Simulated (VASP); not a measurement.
The system is SnO2.

```xyz
3
Lattice="0.0000 2.5335 2.5335 2.5335 0.0000 2.5335 2.5335 2.5335 0.0000" Properties=species:S:1:pos:R:3 pbc="T T T"
Sn    0.0000    0.0000    0.0000
O     1.2667    1.2667    1.2667
O     3.8002    3.8002    3.8002
```

Base run:

| Item | Value |
| --- | --- |
| Program | VASP 6.6.1 |
| Functional | LDA |
| Potentials or basis | VASP PAW LDA potentials, release 64 (Sn_d, O) |
| Cutoff | 600 eV |
| k mesh | 6 × 6 × 6 |
| Occupations | gaussian, width 0.01 eV |
| Spin | no spin polarisation |

Its results: band gap on the k mesh 0.23 eV (least direct gap 1.64 eV); pressure -2.9 GPa.

Question: The run is repeated on the same cell with these changes: functional from LDA to PBEsol; potentials or basis from VASP PAW LDA potentials, release 64 (Sn_d, O) to VASP PAW PBE potentials, release 64 (Sn_d, O). What comes out?

Answer: Band gap on the k mesh 0.22 eV (least direct gap 1.62 eV); pressure 2.6 GPa.

Caveats: the structure was generated, so it needn't be the stable form of SnO2; semilocal functionals underestimate gaps, and a narrow one can read as zero; spin-orbit coupling is left out, which moves the levels of the heavy elements; the PAW data sets were made with another functional, which shifts forces and pressure a little (at least some runs).

A k mesh can miss the band edges.

Wall time of the runs with 3 atoms in the input: LDA single point, 12 s; PBEsol single point, 13 s. They ran on one MPI rank of Intel Xeon Platinum 8259CL (Skylake/Cascade Lake). Launch command: `mpirun -np 1 vasp_std > vasp.out`. The times give a sense of scale, and aren't a controlled comparison. The hosts were shared, so the times are rough.
